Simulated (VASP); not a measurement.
**PtSe2: single point with PBE+D3(BJ)**

System: PtSe2, a slab with vacuum.

```
CELL_PARAMETERS angstrom
3.56592 0.00000 0.00000
-1.78296 3.08818 0.00000
0.00000 0.00000 23.52926
ATOMIC_POSITIONS crystal
Pt 0.00000 0.00000 0.25531
Pt 0.66667 0.33333 0.50286
Se 0.33333 0.66667 0.31937
Se 0.33333 0.66667 0.19125
Se 0.33333 0.66667 0.56692
Se 0.33333 0.66667 0.43880
```

```yaml
Program: VASP 6.6.1
Task: single point
Functional: PBE
Dispersion: D3(BJ)
Potentials_or_basis: VASP PAW PBE potentials, release 64 (Pt, Se)
Cutoff: 400 eV
k_mesh: 9 × 9 × 1
Occupations: gaussian, width 0.1 eV
Spin: no spin polarisation
```

| Quantity | Value |
| --- | --- |
| Largest force | 0.224 eV/Å |
| Band gap on the k mesh | zero (bands 22 and 23 overlap by 1.01 eV) |
| Dispersion energy per atom | -0.378 eV |

Forces on the atoms (eV/Å):
```
Pt   0.000  0.000  0.114
Pt   0.000  0.000 -0.114
Se   0.000  0.000 -0.224
Se   0.000  0.000 -0.103
Se   0.000  0.000  0.103
Se   0.000  0.000  0.224
```

Levels at points of the mesh, in eV from the Fermi level:
| k point | band 18 | band 19 | band 20 | band 21 | band 22 | band 23 | band 24 | band 25 | band 26 | band 27 |
| --- | --- | --- | --- | --- | --- | --- | --- | --- | --- | --- |
| (0.00, 0.00, 0.00) | -0.29 | 0.21 | 0.21 | 0.71 | 0.71 | 0.79 | 0.79 | 1.00 | 1.00 | 2.76 |

It took 110 s on 1 thread of Intel Xeon 8481C (shared host), peak memory 0.3 GiB.

Caveat: spin-orbit coupling is left out, which moves the levels of the heavy elements.
